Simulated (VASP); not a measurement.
A run of VASP 6.6.1 is set up as follows.

INCAR

```
ALGO     = Normal         # electronic algorithm
EDIFF    = 1E-6           # SCF threshold, eV
ENCUT    = 520            # plane-wave cutoff, eV
GGA      = PE             # functional
ISIF     = 2              # what is computed and relaxed
ISMEAR   = -1             # smearing method
LASPH    = T              # aspherical terms in the spheres
LCHARG   = F              # write CHGCAR
LREAL    = F              # projectors in reciprocal space
LWAVE    = F              # write WAVECAR
NBANDS   = 11             # bands
NELM     = 80             # most SCF steps
PREC     = Accurate       # precision mode
SIGMA    = 0.02           # smearing width, eV
```

File KPOINTS:

```
k-points
0
Gamma
  12 12 12
```

File POSCAR:

```
BN
1.0
    1.2501241101      0.7217594915      3.2533304057
   -1.2501241101      0.7217594915      3.2533304057
    0.0000000000     -1.4435189830      3.2533304057
B N
1 1
Direct
    0.9996880830      0.9996880830      0.9996880830
    0.3327449170      0.3327449170      0.3327449170
```

Potentials or basis: VASP PAW PBE potentials, release 64 (B, N).

The run is started by

```sh
$ cat potpaw_PBE.64/B/POTCAR potpaw_PBE.64/N/POTCAR > POTCAR
$ mpirun -np 1 vasp_std > vasp.out
```

(1) Estimate the largest force.

(2) Estimate the pressure.

## Answers

(1) 0.008 eV/Å.

(2) 4.7 GPa.

Caveat: the cell stands under pressure.

The PBE single point behind this (2 atoms in its input) took 22 s on one MPI rank of Intel Xeon 6975P-C (Granite Rapids). The host was shared with other jobs, which can slow a run.
